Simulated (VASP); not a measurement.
Wanted: the native input for a VASP 6.6.1 run.

```
Task                   : single point
Functional             : LDA
Potentials or basis    : VASP PAW LDA potentials, release 64 (Bi_d, Te)
Cutoff                 : 520 eV
k mesh                 : 14 × 14 × 14
Occupations            : methfessel-paxton, width 0.02 eV
Spin                   : no spin polarisation
Dipole correction      : no
Further INCAR settings : ALGO = Normal; EDIFF = 1e-06; NBANDS = 18
```

The structure of BiTe lies in POSCAR:

```
BiTe
1.0
    0.0000000000      3.2592625000      3.2592625000
    3.2350000000      0.0242625000      3.2350000000
    3.2350000000      3.2350000000      0.0242625000
Bi Te
1 1
Direct
    0.0000000000      0.0000000000      0.0000000000
    0.5000000000      0.5000000000      0.5000000000
```

This cell differs from its parent crystal: strain +0.0150 x Voigt [0, 0, 0, 1, 0, 0].

These files were run (other wordings do the same):

INCAR

```
SYSTEM = BiTe
  ALGO = Normal
  EDIFF = 1E-6
  ENCUT = 520
  GGA = CA
  ISIF = 2
  ISMEAR = 1
  LASPH = .True.
  LCHARG = .False.
  LREAL = .False.
  LWAVE = .False.
  NBANDS = 18
  NELM = 100
  PREC = Accurate
  SIGMA = 0.02
```

KPOINTS

```
k-points
0
Gamma
  14 14 14
  0 0 0
```

Potentials or basis: VASP PAW LDA potentials, release 64 (Bi_d, Te).

Command:

```bash
$ cat potpaw_LDA.64/Bi_d/POTCAR potpaw_LDA.64/Te/POTCAR > POTCAR
$ mpirun -np 1 vasp_std > vasp.out
```

Results of the run:

```yaml
Pressure: -2.8 GPa
Band_gap_on_the_k_mesh: zero (an odd number of electrons rules out a gap without spin polarisation)
```

Caveat: the cell differs from its parent crystal (strain +0.0150 x Voigt [0, 0, 0, 1, 0, 0]); spin-orbit coupling is left out, which moves the levels of the heavy elements; an odd number of electrons without spin polarisation forces a metal; a magnetic or distorted state may lie lower.

Wall time 3.8 min on 1 thread of AMD EPYC 9R45 96-Core Processor (Zen 5) (shared host), peak memory 0.56 GiB.
